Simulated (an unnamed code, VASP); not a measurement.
# Two plane-wave programs on Nb

```
Nb
1.0
     2.97893    0.00000    0.00000
     0.00000    2.97893    0.00000
     0.00000    0.00000   25.53211
Nb
6
Direct
  0.50000 0.50000 0.29158
  0.00000 0.00000 0.37166
  0.50000 0.50000 0.45865
  0.00000 0.00000 0.54135
  0.50000 0.50000 0.62834
  0.00000 0.00000 0.70842
```

Alike in both runs: functional r2SCAN; k mesh 12 × 12 × 1; occupations gaussian, width 0.1 eV; no spin polarisation.

The unnamed code relaxed the structure, and its values are those at the end. VASP's run is a single point on that final structure, the one shown.

```csv
,VASP,unnamed code
version,VASP 6.6.1,unnamed code
potentials or method,"VASP PAW PBE potentials, release 64 (Nb_sv)","scalar-relativistic, plane waves, PAW"
plane-wave cutoff (eV),520,500
valence electrons in the cell,78,78
```

The unnamed code gave:

- gap on the k mesh at the Fermi level (eV): none
- rms of the force components (eV/Å): 0.003

**Question.** Which values does VASP return?

**Answer.** gap on the k mesh at the Fermi level (eV): none; rms of the force components (eV/Å): 0.006.

VASP's potentials were made for PBE, not for r2SCAN. A gap of «none» marks a metal or a gap that the smearing closes. The functional is the same, so the differences come from potentials, cutoffs and numerics. The unnamed code's warnings: xc potential rough in thin density.

Run times:

|  | unnamed code | VASP |
| --- | --- | --- |
| wall time | 6.4 min | not given |
| run on | 1 thread | 1 core |
| processor | not recorded | Intel Xeon 6975P-C |
| launch command | `dft run input.yaml --threads 1 --pin off --max-ram 3072MiB --backend cpu --events-out ev --progress --plain --runs-dir out` | `mpirun -np 1 vasp_std > vasp.out` |

Each run was timed once on a host shared with other jobs, which can slow it. The unnamed code's time covers its whole relaxation, of 5 steps. The unnamed code was a development build.
